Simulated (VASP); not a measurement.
# TaN (P1) in VASP: single point with r2SCAN

Aim: the single point of TaN with r2SCAN.

All numbers are computed with VASP 6.6.1; they aren't measurements. Logs are shortened: lines on timing, memory, paths and dates and some standing lists are left out, and cuts for length are marked.

## Step 1: The cell of the first run

The typed cell holds 6 atoms: a = 5.462 Å, b = 5.001 Å, c = 2.876 Å, α = 85.80°, β = 89.84°, γ = 119.93°.

## Step 2: Single point, r2SCAN

The input, POSCAR:

```
TaN
1.0
    5.4598191084      0.1418061107      0.0042837351
   -2.6071018599      4.2637743270      0.1870861247
    0.0023977107      0.1223006957      2.8735217070
Ta N
3 3
Direct
    0.3344385378      0.6678013547      0.4987087205
    0.6667289923      0.3317673171      0.5000411422
    0.0001643709      0.0036747939      0.0027042046
    0.3913543418     -0.0003578721      0.0028998500
    0.6053586215      0.6040155698     -0.0030200369
    0.0019551357      0.3930988367     -0.0013338804
```

The input, INCAR.step1:

```
PREC     = Accurate       # precision mode
ENCUT    = 520            # plane-wave cutoff, eV
ISMEAR   = 0              # smearing method
SIGMA    = 0.15           # smearing width, eV
LREAL    = False          # projectors in reciprocal space
LASPH    = True           # aspherical terms in the spheres
NELM     = 100            # most SCF steps
NBANDS   = 33             # bands
GGA      = PE             # functional
ALGO     = Normal         # electronic algorithm
EDIFF    = 1E-4           # SCF threshold, eV
LWAVE    = True           # write WAVECAR
LCHARG   = False          # write CHGCAR
```

The input, INCAR.step2:

```
PREC     = Accurate       # precision mode
ENCUT    = 520            # plane-wave cutoff, eV
EDIFF    = 1E-6           # SCF threshold, eV
ISMEAR   = 0              # smearing method
SIGMA    = 0.15           # smearing width, eV
LREAL    = False          # projectors in reciprocal space
LASPH    = True           # aspherical terms in the spheres
NELM     = 100            # most SCF steps
ALGO     = Normal         # electronic algorithm
ISIF     = 2              # what is computed and relaxed
LWAVE    = False          # write WAVECAR
LCHARG   = False          # write CHGCAR
METAGGA  = R2SCAN         # meta-GGA
LMIXTAU  = True         
NBANDS   = 33             # bands
ISTART   = 1
```

The input, KPOINTS:

```
regular mesh
0
Gamma
  6 6 12
```

Potentials or basis: VASP PAW PBE potentials, release 64 (Ta_pv, N).

On the command line:

```bash
$ cat potpaw_PBE.64/Ta_pv/POTCAR potpaw_PBE.64/N/POTCAR > POTCAR
$ cp INCAR.step1 INCAR
$ mpirun -np 1 vasp_std > vasp.out
$ cp INCAR.step2 INCAR
$ mpirun -np 1 vasp_std > vasp.out
```

OUTCAR:

```text
PREC = Accurate
   ENCUT = 520
   EDIFF = 1E-6
   ISMEAR = 0
   LREAL = False
   LASPH = True
   NELM = 100
   ISIF = 2
   METAGGA = R2SCAN
   ISTART = 1

 ion  position               nearest neighbor table
   1  0.334  0.668  0.499-   4 2.01   6 2.11   5 2.18   4 2.19   5 2.21   6 2.25   2 2.88   2 3.03
                             3 3.11   2 3.16   3 3.30   3 3.33   3 3.41   3 3.41   3 3.53
   2  0.667  0.332  0.500-   5 2.06   4 2.06   5 2.18   6 2.21   4 2.22   6 2.24   1 2.88   1 3.03
                             3 3.14   1 3.16   3 3.28   3 3.36   3 3.37   3 3.42   3 3.52
   3  0.000  0.004  0.003-   6 1.94   5 2.09   4 2.15   1 3.11   2 3.14   2 3.28   1 3.30   1 3.33
                             2 3.36   2 3.37   1 3.41   1 3.41   2 3.42   2 3.52   1 3.53
   4  0.391  1.000  0.003-   1 2.01   2 2.06   3 2.15   1 2.19   2 2.22
   5  0.605  0.604  0.997-   2 2.06   3 2.09   2 2.18   1 2.18   1 2.21
   6  0.002  0.393  0.999-   3 1.94   1 2.11   2 2.21   2 2.24   1 2.25

  LATTYP: Found a triclinic cell.
 ALAT       =     5.2520240971
 B/A-ratio  =     1.0399156438
 C/A-ratio  =     0.5476220427
 COS(alpha) =     0.0027210543
 COS(beta)  =     0.0725267563
 COS(gamma) =     0.5647900331

  Lattice vectors:

 A1 = (  -2.8527172485,  -4.4055804377,  -0.1913698598)
 A2 = (  -5.4598191084,  -0.1418061107,  -0.0042837351)
 A3 = (  -0.0023977107,  -0.1223006957,  -2.8735217070)

Analysis of symmetry for initial positions (statically):
=====================================================================
 Subroutine PRICEL returns:
 Original cell was already a primitive cell.

 Routine SETGRP: Setting up the symmetry group for a
 triclinic supercell.

 Subroutine GETGRP returns: Found  1 space group operations
 (whereof  1 operations were pure point group operations)
 out of a pool of  2 trial point group operations.

The static configuration has the point symmetry C_1 .

Analysis of symmetry for dynamics (positions and initial velocities):
=====================================================================
 Subroutine PRICEL returns:
 Original cell was already a primitive cell.

 Routine SETGRP: Setting up the symmetry group for a
 triclinic supercell.

 Subroutine GETGRP returns: Found  1 space group operations
 (whereof  1 operations were pure point group operations)
 out of a pool of  2 trial point group operations.

The dynamic configuration has the point symmetry C_1 .

 Subroutine INISYM returns: Found  1 space group operations
 (whereof  1 operations are pure point group operations),
 and found     1 'primitive' translations

----------------------------------------------------------------------------------------

                                     Primitive cell

  volume of cell :      67.8300

  direct lattice vectors                    reciprocal lattice vectors
     5.459819108  0.141806111  0.004283735     0.180291305  0.110452711 -0.004851444
    -2.607101860  4.263774327  0.187086125    -0.005999687  0.231297185 -0.009839293
     0.002397711  0.122300696  2.873521707     0.000121850 -0.015223704  0.348652866

  length of vectors
     5.461662020  5.001175146  2.876124165     0.211490644  0.231584101  0.348985095

  position of ions in fractional coordinates (direct lattice)
     0.334438538  0.667801355  0.498708720
     0.666728992  0.331767317  0.500041142
     0.000164371  0.003674794  0.002704205
     0.391354342  0.999642128  0.002899850
     0.605358622  0.604015570  0.996979963
     0.001955136  0.393098837  0.998666120

  ion indices of the primitive-cell ions
   primitive index   ion index
                 1           1
                 2           2
                 3           3
                 4           4
                 5           5
                 6           6

----------------------------------------------------------------------------------------

 KPOINTS: regular mesh

Automatic generation of k-mesh.
 Grid dimensions read from file:
 generate k-points for:    6    6   12

 Generating k-lattice:

  Cartesian coordinates                     Fractional coordinates (reciprocal lattice)
     0.030048551  0.018408785 -0.000808574     0.166666667  0.000000000  0.000000000
    -0.000999948  0.038549531 -0.001639882     0.000000000  0.166666667  0.000000000
     0.000010154 -0.001268642  0.029054405     0.000000000  0.000000000  0.083333333

  Length of vectors
     0.035248441  0.038597350  0.029082091

  Shift w.r.t. Gamma in fractional coordinates (k-lattice)
     0.000000000  0.000000000  0.000000000

 Subroutine IBZKPT returns following result:
 ===========================================

 Found    220 irreducible k-points:

 Following reciprocal coordinates:
            Coordinates               Weight
  0.000000  0.000000  0.000000      1.000000
  0.166667  0.000000 -0.000000      2.000000
  0.333333 -0.000000 -0.000000      2.000000
  0.500000  0.000000 -0.000000      1.000000
 -0.000000  0.166667 -0.000000      2.000000
  0.166667  0.166667 -0.000000      2.000000
[... 16 lines left out ...]
  0.333333 -0.000000  0.083333      2.000000
  0.500000  0.000000  0.083333      2.000000
 [... further k-points ...]
   k-points           NKPTS =    220   k-points in BZ     NKDIM =    220   number of bands    NBANDS=     33
   number of dos      NEDOS =    301   number of ions     NIONS =      6
   total plane-waves  NPLWV =  40320
   dimension x,y,z NGX =    42 NGY =   40 NGZ =   24
   dimension x,y,z NGXF=    84 NGYF=   80 NGZF=   48
   ions per type =               3   3
   NGX,Y,Z   is equivalent  to a cutoff of  12.78, 13.30, 13.87 a.u.
   NGXF,Y,Z  is equivalent  to a cutoff of  25.57, 26.59, 27.74 a.u.
 SYSTEM =  unknown system
   PREC   = accura    normal or accurate (medium, high low for compatibility)
   ISTART =      1    job   : 0-new  1-cont  2-samecut
   ICHARG =      0    charge: 1-file 2-atom 10-const
   ISPIN  =      1    spin polarized calculation?
   LNONCOLLINEAR =      F non collinear calculations
   LSORBIT =      F    spin-orbit coupling
   LASPH  =      T    aspherical Exc in radial PAW
   ENCUT  =  520.0 eV  38.22 Ry    6.18 a.u.  10.16  9.30  5.35*2*pi/ulx,y,z
   NELM   =    100;   NELMIN=  2; NELMDL=  0     # of ELM steps
   EDIFF  = 0.1E-05   stopping-criterion for ELM
   LREAL  =      F    real-space projection
   EDIFFG = 0.1E-04   stopping-criterion for IOM
   NSW    =      0    number of steps for IOM
   IBRION =     -1    ionic relax: 0-MD 1-quasi-New 2-CG
   NFREE  =      0    steps in history (QN), initial steepest desc. (CG)
   ISIF   =      2    stress and relaxation
   ISYM   =      2    0-nonsym 1-usesym 2-fastsym
   POTIM  = 0.5000    time-step for ionic-motion
   TEBEG  =    0.0;   TEEND  =   0.0 temperature during run
   PSTRESS=    0.0 pullay stress
   NELECT =      48.0000    total number of electrons
   NUPDOWN=      -1.0000    fix difference up-down
   EMIN   =  10.00;   EMAX   =-10.00  energy-range for DOS
   EFERMI =   0.00;   METHOD = LEGACY
   ISMEAR =     0;   SIGMA  =   0.15  broadening in eV -4-tet -1-fermi 0-gaus
   EFERMI_NEDOS =   21; number of points for ismear=-14 and -15
   IALGO  =     38    algorithm
   IMIX   =      4    mixing-type and parameters
     AMIX     =   0.40;   BMIX     =  1.00
     AMIX_MAG =   1.60;   BMIX_MAG =  1.00
  volume/ion in A,a.u.               =      11.31        76.29
  Fermi-wavevector in a.u.,A,eV,Ry     =   1.458863  2.756852 28.957029  2.128282
  Thomas-Fermi vector in A             =   2.575498
   LORBIT       =      0    0 simple, 1 ext, 2 COOP (PROOUT), +10 PAW based schemes
   METAGGA = R2SCAN    functional components
   LHFCALC =     F    Hartree Fock is set to
   AEXX    =    0.0000 exact exchange contribution
   IVDW    =     0    specifies the selected vdW correction
   LEPSILON=     F    determine dielectric tensor
   LRPA    =     F    only Hartree local field effects (RPA)
 non-spin polarized calculation
 Gauss-broadening in eV      SIGMA  =   0.15
  energy-cutoff  :      520.00
  volume of cell :       67.83
 maximum number of plane-waves:      1844
 NGX is ok and might be reduce to    42

 number of electron      47.9999995 magnetization

 Free energy of the ion-electron system (eV)
  ---------------------------------------------------
  ext. energy  EPLUGINS =         0.00000000
  ---------------------------------------------------
  free energy    TOTEN  =      -180.41902820 eV

  energy without entropy =     -180.41191242  energy(sigma->0) =     -180.41547031

 E-fermi :   8.2844     XC(G=0): -13.9907

 val. band max:        8.2738809388   @ k =   0.0000  -0.3333   0.2500
 cond. band min:       8.2923282434   @ k =   0.0000   0.5000   0.2500
 fundamental gap:      0.0184473046
 Fermi energy:         8.2843906653

 k-point     1 :       0.0000    0.0000    0.0000
  band No.  band energies     occupation
      1     -29.2489      2.00000
      2     -29.1720      2.00000
      3     -28.8699      2.00000
      4     -28.8332      2.00000
      5     -28.6216      2.00000
      6     -28.5227      2.00000
[... 25 lines left out ...]
     32      11.7277      0.00000
     33      12.0692      0.00000

 k-point     2 :       0.1667    0.0000   -0.0000
  band No.  band energies     occupation
      1     -29.2649      2.00000
      2     -29.1602      2.00000
      3     -28.8744      2.00000
      4     -28.7973      2.00000
      5     -28.6169      2.00000
      6     -28.5282      2.00000
[... 25 lines left out ...]
     32      11.8704      0.00000
     33      12.2746      0.00000
[... 754 lines left out ...]
     32      12.2144      0.00000
     33      12.5967      0.00000

 k-point    24 :       0.5000    0.0000    0.0833
  band No.  band energies     occupation
      1     -29.2983      2.00000
      2     -29.0321      2.00000
      3     -28.9651      2.00000
      4     -28.7022      2.00000
      5     -28.6555      2.00000
      6     -28.6122      2.00000
[... 25 lines left out ...]
     32      12.1867      0.00000
     33      12.5725      0.00000

 [... further k-points ...]

------------------------ aborting loop because EDIFF is reached ----------------------------------------

  FORCE on cell =-STRESS in cart. coord.  units (eV):
  Direction    XX          YY          ZZ          XY          YZ          ZX
  --------------------------------------------------------------------------------------
  -------------------------------------------------------------------------------------
  Total       -5.7401166     10.0068971      5.6703177     -4.8670633     -8.4106986      0.5385066
  in kB     -135.5842348    236.3675827    133.9355519   -114.9623075   -198.6646280     12.7197766
  external PRESSURE =      78.2396333 kB  Pullay stress =       0.0000000 kB

 VOLUME and BASIS-vectors are now :
 -----------------------------------------------------------------------------
  energy-cutoff  :      520.00
  volume of cell :       67.83
      direct lattice vectors                 reciprocal lattice vectors
     5.459819108  0.141806111  0.004283735     0.180291305  0.110452711 -0.004851444
    -2.607101860  4.263774327  0.187086125    -0.005999687  0.231297185 -0.009839293
     0.002397711  0.122300696  2.873521707     0.000121850 -0.015223704  0.348652866

 POSITION                                       TOTAL-FORCE (eV/Angst)
 -----------------------------------------------------------------------------------
      0.08614      2.95577      1.55942         0.487967     -1.193488      0.601314
      2.77647      1.57028      1.50180         0.696769      0.522727     -0.026305
     -0.00868      0.01602      0.00846         1.181708     -1.660604     -0.102553
     -0.46944      4.31810      0.19703        -0.883027      0.476286     -0.473367
      1.73281      2.78316      2.98044        -0.342654      0.949210     -0.299263
     -1.01178      1.79850      2.94324        -1.140762      0.905869      0.300175
 -----------------------------------------------------------------------------------
    total drift:                                0.000241      0.000635     -0.000064

  FREE ENERGIE OF THE ION-ELECTRON SYSTEM (eV)
  ---------------------------------------------------
  free  energy   TOTEN  =      -180.4190281952 eV

  energy  without entropy=     -180.4119124170  energy(sigma->0) =     -180.41547031
```

It took 12 min on 1 thread of Intel Xeon 6975P-C (Granite Rapids), shared host; peak memory 0.48 GiB.

What came out:

```yaml
Free_energy: -180.4190 eV
Pressure: 7.8 GPa
Largest_force: 2.041 eV/Å
Band_gap_on_the_k_mesh: zero (bands 24 and 25 overlap by 2.37 eV)
```

Forces in eV/Å, atoms in the order of the input:
```
Ta   0.488 -1.193  0.601
Ta   0.697  0.523 -0.026
Ta   1.182 -1.661 -0.103
N   -0.883  0.476 -0.473
N   -0.343  0.949 -0.299
N   -1.141  0.906  0.300
```

Stress tensor (GPa, compression positive):
```
-13.56 -11.50   1.27
-11.50  23.64 -19.87
  1.27 -19.87  13.39
```

Caveat: the stress differs along the axes, from -14 to 24 GPa; the PAW data sets were made with another functional, which shifts forces and pressure a little; spin-orbit coupling is left out, which moves the levels of the heavy elements.
